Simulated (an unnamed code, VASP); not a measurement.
**One calculation of Pt, two programs**

File INCAR:

```
PREC = Accurate
ENCUT = 600
EDIFF = 1E-7
ISMEAR = -1
SIGMA = 0.1
LREAL = False
LASPH = True
NELM = 80
ALGO = Normal
ISIF = 3
LWAVE = False
LCHARG = False
GGA = CA
IBRION = 2
NSW = 80
EDIFFG = -0.01
```

File KPOINTS:

```
regular mesh
0
Gamma
  14 14 14
```

POSCAR

```
Pt
1.0
   -1.5568832667      1.5568832667      1.5568832667
    1.5568832667     -1.5568832667      1.5568832667
    1.5568832667      1.5568832667     -1.5568832667
Pt
1
Direct
    0.0000000000      0.0000000000      0.0000000000
```

Input for the unnamed code:

```yaml
crystal:
  lattice:
    - [-1.5568832667, 1.5568832667, 1.5568832667]
    - [1.5568832667, -1.5568832667, 1.5568832667]
    - [1.5568832667, 1.5568832667, -1.5568832667]
  atoms:
    - { symbol: Pt, position: [0.0, 0.0, 0.0] }
hamiltonian:
  xc: lda
  pseudopotentials:
    kind: paw
    paw:
      Pt: "pseudopotentials/Pt.paw"
basis:
  ecutwfc: 420
  fft_grid_basis: typed
kpoints:
  mp_grid: { grid: [14, 14, 14], shift: [0, 0, 0] }
magnetization:
  spin_polarized: false
scf:
  occupations: { method: fermi_dirac, width: 0.1 }
relax:
  max_steps: 60
  f_tol: 0.01
  cell: {}
output:
  write_density: true
  write_potential: true
  elf: true
  volumetric_format: npy
```

Alike in both runs: task relaxation of cell and atoms; functional LDA; k mesh 14 × 14 × 14; occupations fermi-dirac, width 0.1 eV; no spin polarisation.

|  | VASP | unnamed code |
| --- | --- | --- |
| version | VASP 6.6.1 | unnamed code |
| potentials or method | VASP PAW LDA potentials, release 64 (Pt), cutoff 600 eV | plane waves (420 eV) with PAW, scalar-relativistic |
| valence electrons in the cell | 10 | 18 |

```csv
,VASP,unnamed code,unnamed code less VASP
relaxed volume (Å³/atom),14.98,14.94,-0.043
relaxed cell length with the largest relative difference (Å),2.690,2.687,-0.0026
```

LDA's correlation is that of Perdew and Zunger in VASP and of Perdew and Wang (1992) in the unnamed code. VASP's potentials hold 10 valence electrons a cell and the unnamed code's 18, so a difference there can come from the potentials and not from the codes.

Spin-orbit coupling is off throughout.

Run times:

- unnamed code: 2.3 s of wall time on 2 threads of an Arm Neoverse V2.

Each run was timed once on a shared host, so it is rough. The unnamed code's time covers its whole relaxation, of 5 steps. The unnamed code was a development build.
